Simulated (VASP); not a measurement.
Crystal: BeS.

```
Be S
1.0
     0.00000    2.42500    2.42500
     2.42500    0.00000    2.42500
     2.42500    2.42500    0.00000
Be S
1 1
Direct
  0.00000 0.00000 0.00000
  0.25000 0.25000 0.25000
```

```yaml
Program: VASP 6.6.1
Task: relaxation of cell and atoms
Functional: LDA
Potentials_or_basis: VASP PAW LDA potentials, release 64 (Be, S)
Cutoff: 600 eV
k_mesh: 5 × 5 × 5
Occupations: fermi-dirac, width 0.02 eV
Spin: no spin polarisation
```

At the start: pressure -3.0 GPa; volume 14.26 Å³/atom.

Question: Where does the relaxation end?

Answer: Over 3 steps the energy falls by 4.2 meV/atom and the volume is 13.82 Å³/atom (-3.1 %); space group F-43m (No. 216, to 0.1 Å) before and after.

Step by step:
| step | energy change (eV) | largest force (eV/Å) | pressure (GPa) | volume (Å³) |
| --- | --- | --- | --- | --- |
| 1 | 0.0000 | 0.0000 | -2.99 | 28.52 |
| 2 | -0.0079 | 0.0000 | 0.79 | 27.44 |
| 3 | -0.0084 | 0.0000 | 0.00 | 27.65 |

Final structure:
```
Be S
1.0
     0.00000    2.39995    2.39995
     2.39995    0.00000    2.39995
     2.39995    2.39995    0.00000
Be S
1 1
Direct
  0.00000 0.00000 0.00000
  0.25000 0.25000 0.25000
```

Caveat: the k points lie up to 0.45 Å⁻¹ apart in the final cell.

The LDA cell relaxation behind this (2 atoms in its input) took 8.4 s (wall time) on one MPI rank of Intel Xeon Platinum 8124M (Skylake/Cascade Lake). Launch command: `mpirun -np 1 vasp_std > vasp.out`. The host was shared with other jobs.
